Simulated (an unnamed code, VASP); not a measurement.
Two plane-wave programs on Pt

INCAR

```
SYSTEM = Pt
PREC     = Accurate       ! precision mode
ENCUT    = 520            ! plane-wave cutoff, eV
EDIFF    = 1E-7           ! SCF threshold, eV
ISMEAR   = -1             ! smearing method
SIGMA    = 0.1            ! smearing width, eV
LREAL    = .FALSE.        ! projectors in reciprocal space
LASPH    = .TRUE.         ! aspherical terms in the spheres
NELM     = 60             ! most SCF steps
ALGO     = Normal         ! electronic algorithm
ISIF     = 2              ! what is computed and relaxed
LWAVE    = .FALSE.        ! write WAVECAR
LCHARG   = .TRUE.         ! write CHGCAR
GGA      = CA             ! functional
LELF     = .TRUE.         ! ELF
LVHAR    = .TRUE.       
NBANDS   = 11             ! bands
```

The input KPOINTS:

```
Automatic mesh
0
G
  9 9 9
  0 0 0
```

POSCAR

```
Pt
1.0
    0.0000000000      1.9474302061      1.9474302061
    1.9474302061      0.0000000000      1.9474302061
    1.9474302061      1.9474302061      0.0000000000
Pt
1
Direct
    0.0000000000      0.0000000000      0.0000000000
```

Input for the unnamed code:

```yaml
crystal:
  lattice:
    - [0.0, 1.9474302061, 1.9474302061]
    - [1.9474302061, 0.0, 1.9474302061]
    - [1.9474302061, 1.9474302061, 0.0]
  atoms:
    - { symbol: Pt, position: [0.0, 0.0, 0.0] }
hamiltonian:
  xc: lda
  pseudopotentials:
    kind: paw
    paw:
      Pt: "pseudopotentials/Pt.paw"
basis:
  ecutwfc: 420
  fft_grid_basis: typed
kpoints:
  mp_grid: { grid: [9, 9, 9], shift: [0, 0, 0] }
magnetization:
  spin_polarized: false
scf:
  occupations: { method: fermi_dirac, width: 0.1 }
  lower_state_search: "off"
output:
  stress: true
```

Alike in both runs: task single point; functional LDA; k mesh 9 × 9 × 9; occupations fermi-dirac, width 0.1 eV; no spin polarisation.

```csv
,VASP,unnamed code
version,VASP 6.6.1,unnamed code
potentials or method,"VASP PAW LDA potentials, release 64 (Pt), cutoff 520 eV","plane waves (420 eV) with PAW, scalar-relativistic"
valence electrons in the cell,10,18
```

VASP gave:

* pressure (GPa): 0.5

Task: Which values does the unnamed code return?

Result: Pressure (GPa): -0.2.

LDA's correlation is that of Perdew and Zunger in VASP and of Perdew and Wang (1992) in the unnamed code. VASP's potentials hold 10 valence electrons a cell and the unnamed code's 18, so a difference there can come from the potentials and not from the codes.

Neither program's run includes spin-orbit coupling.

Cost of the runs:

|  | unnamed code | VASP |
| --- | --- | --- |
| wall time | 0.37 s | not given |
| run on | 2 threads | 1 core |
| processor | Arm Neoverse V2 | Intel Xeon Platinum 8559C (Emerald Rapids) |
| launch command | `dft run input.yaml --threads 2 --pin off --max-ram 5120MiB --backend cpu --events-out ev --progress --plain --runs-dir out` | `mpirun -np 1 vasp_std > vasp.out` |

Each run was timed once on a host shared with other jobs, which can slow it. A time includes anything else that the run computed. The unnamed code was a development build.
